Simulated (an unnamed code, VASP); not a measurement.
## P: VASP beside the unnamed code

Contents of POSCAR:

```
P
1.0
    3.4954760324      0.0000000000      0.0000000000
   -1.7477380162      3.0271710424      0.0000000000
    0.0000000000      0.0000000000      5.6733427193
P
2
Direct
    0.3333333333      0.6666666667      0.2500000000
    0.6666666667      0.3333333333      0.7500000000
```

File INCAR.step1:

```
SYSTEM = P
PREC = Accurate
ENCUT = 600
ISMEAR = 0
SIGMA = 0.1
LREAL = .False.
LASPH = .True.
NELM = 80
GGA = PE
ALGO = Normal
EDIFF = 1E-4
LWAVE = .True.
LCHARG = .False.
```

The input INCAR.step2:

```
SYSTEM = P
PREC = Accurate
ENCUT = 600
EDIFF = 1E-6
ISMEAR = 0
SIGMA = 0.1
LREAL = .False.
LASPH = .True.
NELM = 80
ALGO = Normal
ISIF = 3
LWAVE = .False.
LCHARG = .False.
METAGGA = R2SCAN
LMIXTAU = .True.
IBRION = 2
NSW = 90
EDIFFG = -0.04
ISTART = 1
```

File KPOINTS:

```
regular mesh
0
Gamma
  6 6 4
  0 0 0
```

Input for the unnamed code:

```yaml
crystal:
  lattice:
    - [3.4954760324, 0.0, 0.0]
    - [-1.7477380162, 3.0271710424, 0.0]
    - [0.0, 0.0, 5.6733427193]
  atoms:
    - { symbol: P, position: [0.3333333333, 0.6666666667, 0.25] }
    - { symbol: P, position: [0.6666666667, 0.3333333333, 0.75] }
basis:
  ecutwfc: 500
kpoints:
  mp_grid: { grid: [6, 6, 4] }
hamiltonian:
  xc: r2scan
scf:
  occupations: { method: gaussian, width: 0.1 }
  lower_state_search: "off"
output:
  forces: true
  stress: true
  eigenvalues: true
relax:
  adjacent_minimum: "off"
  f_tol: 0.04
  max_steps: 70
  cell: { stress_tol: 0.4 }
```

Alike in both runs: task relaxation of cell and atoms; functional r2SCAN; k mesh 6 × 6 × 4; occupations gaussian, width 0.1 eV; no spin polarisation.

|  | VASP | unnamed code |
| --- | --- | --- |
| version | VASP 6.6.1 | unnamed code |
| potentials or method | VASP PAW PBE potentials, release 64 (P), cutoff 600 eV | scalar-relativistic, plane waves, PAW |
| valence electrons in the cell | 10 | 10 |

```tsv
	VASP	unnamed code	unnamed code less VASP
gap on the k mesh at the Fermi level, each at its own relaxed structure (eV)	none	none	-
relaxed volume (Å³/atom)	14.68	14.69	+0.003
relaxed cell length with the largest relative difference (Å)	4.617	4.614	-0.0032
```

VASP's potentials were made for PBE, not for r2SCAN. A gap of «none» marks a metal or a gap that the smearing closes.

Noted on VASP's run: the volume moved by over 15 %.
